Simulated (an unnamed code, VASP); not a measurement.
**PtC2: VASP beside the unnamed code**

```
Pt C
1.0
     3.20003    0.00000    0.00000
     0.00000    3.20003    0.00000
     0.00000    0.00000    4.88173
Pt C
1 2
Direct
  0.00000 0.00000 0.00000
  0.50000 0.00000 0.22580
  0.00000 0.50000 0.77420
```

Change from the starting cell: ordered vacancies on the cation sites of zinc blende (P-4m2, No. 115).

Alike in both runs: functional PBE; k mesh 6 × 6 × 4; occupations gaussian, width 0.1 eV; no spin polarisation.

The unnamed code relaxed the structure, and its values are those at the end. VASP's run is a single point on that final structure, the one shown.

```csv
,VASP,unnamed code
version,VASP 6.6.1,unnamed code
potentials or method,"VASP PAW PBE potentials, release 64 (Pt, C)","scalar-relativistic, plane waves, PAW"
plane-wave cutoff (eV),520,420
valence electrons in the cell,18,26
```

|  | VASP | unnamed code | unnamed code less VASP |
| --- | --- | --- | --- |
| gap on the k mesh at the Fermi level (eV) | none | none | - |
| pressure (GPa) | 0.4 | 0.1 | -0.28 |
| rms of the force components (eV/Å) | 0.020 | 0.003 | -0.0171 |

A gap of «none» marks a metal or a gap that the smearing closes. With one functional, cell and mesh, what is left measures potentials, basis and numerics. VASP's potentials hold 18 valence electrons a cell and the unnamed code's 26, so a difference there can come from the potentials and not from the codes.

Spin-orbit coupling is off throughout.

How long it took:

|  | VASP | unnamed code |
| --- | --- | --- |
| wall time | not given | 19 s |
| run on | 1 core | 1 thread |
| processor | Intel Xeon 6975P-C (Granite Rapids) | Intel Xeon at 2.7 GHz |
| launch command | `mpirun -np 1 vasp_std > vasp.out` | `dft run input.yaml --threads 1 --pin off --max-ram 2560MiB --backend cpu --events-out ev --progress --plain --runs-dir out` |

Each time is that of a single run on a shared host, so it is rough. The unnamed code's time covers its whole relaxation, of 5 steps. The unnamed code was a development build.
